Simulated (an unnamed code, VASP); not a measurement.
**Cd2SnO3 in VASP and in the unnamed code**

Contents of INCAR:

```
SYSTEM = Cd2SnO3
PREC = Accurate
ENCUT = 600
EDIFF = 1E-6
ISMEAR = 0
SIGMA = 0.1
LREAL = .False.
LASPH = .True.
NELM = 80
ALGO = Normal
ISIF = 3
LWAVE = .False.
LCHARG = .False.
GGA = PE
IBRION = 2
NSW = 90
EDIFFG = -0.04
```

File KPOINTS:

```
Automatic mesh
0
Gamma
  6 6 2
  0 0 0
```

POSCAR

```
Cd2SnO3
1.0
    3.4799084700      0.0000000000      0.0000000000
    0.0000000000      3.4799084700      0.0000000000
    0.0000000000      0.0000000000      8.4829479400
Cd Sn O
2 1 3
Direct
    0.0000000000      0.0000000000      0.0094770000
    0.5000000000      0.5000000000      0.4938240100
    0.5000000000      0.5000000000      0.1658110000
    0.0000000000      0.0000000000      0.6709480300
    0.0000000000      0.0000000000      0.3257620000
    0.5000000000      0.5000000000      0.8341779700
```

Input for the unnamed code:

```yaml
crystal:
  lattice:
    - [3.47990847, 0.0, 0.0]
    - [0.0, 3.47990847, 0.0]
    - [0.0, 0.0, 8.48294794]
  atoms:
    - { symbol: Cd, position: [0.0, 0.0, 0.009477] }
    - { symbol: Cd, position: [0.5, 0.5, 0.49382401] }
    - { symbol: Sn, position: [0.5, 0.5, 0.165811] }
    - { symbol: O, position: [0.0, 0.0, 0.67094803] }
    - { symbol: O, position: [0.0, 0.0, 0.325762] }
    - { symbol: O, position: [0.5, 0.5, 0.83417797] }
basis:
  ecutwfc: 420
kpoints:
  mp_grid: { grid: [6, 6, 2] }
hamiltonian:
  xc: pbe
scf:
  occupations: { method: gaussian, width: 0.1 }
  lower_state_search: "off"
output:
  forces: true
  stress: true
  eigenvalues: true
relax:
  adjacent_minimum: "off"
  f_tol: 0.04
  max_steps: 70
  cell: { stress_tol: 0.4 }
```

Change from the starting cell: species swapped into the Dy2CuAg3 type (P4mm, No. 99).

Alike in both runs: task relaxation of cell and atoms; functional PBE; k mesh 6 × 6 × 2; occupations gaussian, width 0.1 eV; no spin polarisation.

|  | VASP | unnamed code |
| --- | --- | --- |
| version | VASP 6.6.1 | unnamed code |
| potentials or method | VASP PAW PBE potentials, release 64 (Cd, Sn_d, O) | scalar-relativistic, plane waves, PAW |
| plane-wave cutoff (eV) | 600 | 420 |
| valence electrons in the cell | 56 | 72 |

VASP gave:

| Quantity | Value |
| --- | --- |
| gap on the k mesh at the Fermi level, each at its own relaxed structure (eV) | none |
| relaxed volume (Å³/atom) | 15.15 |
| relaxed length of the cell vector where the two differ most in proportion (Å) | 8.348 |

Question: Which values does the unnamed code return?

Answer: gap on the k mesh at the Fermi level, each at its own relaxed structure (eV): none; relaxed volume (Å³/atom): 15.15; relaxed length of the cell vector where the two differ most in proportion (Å): 8.346.

A gap of «none» marks a metal or a gap that the smearing closes. VASP's potentials hold 56 valence electrons a cell and the unnamed code's 72, so a difference there can come from the potentials and not from the codes.

The k mesh is coarse, so the values compare programs but aren't converged.

Cost of the runs:

|  | VASP | unnamed code |
| --- | --- | --- |
| wall time | not given | 145 s |
| run on | 1 core | 1 thread |
| processor | virtual AMD Turin | Intel Xeon at 2.7 GHz |
| launch command | `mpirun -np 1 vasp_std > vasp.out` | `dft run input.yaml --threads 1 --pin off --max-ram 2560MiB --backend cpu --events-out ev --progress --plain --runs-dir out` |

Each run was timed once on a shared host, so it is rough. The unnamed code's time covers its whole relaxation, of 15 steps. The unnamed code was a development build. These times show the scale of the cost.
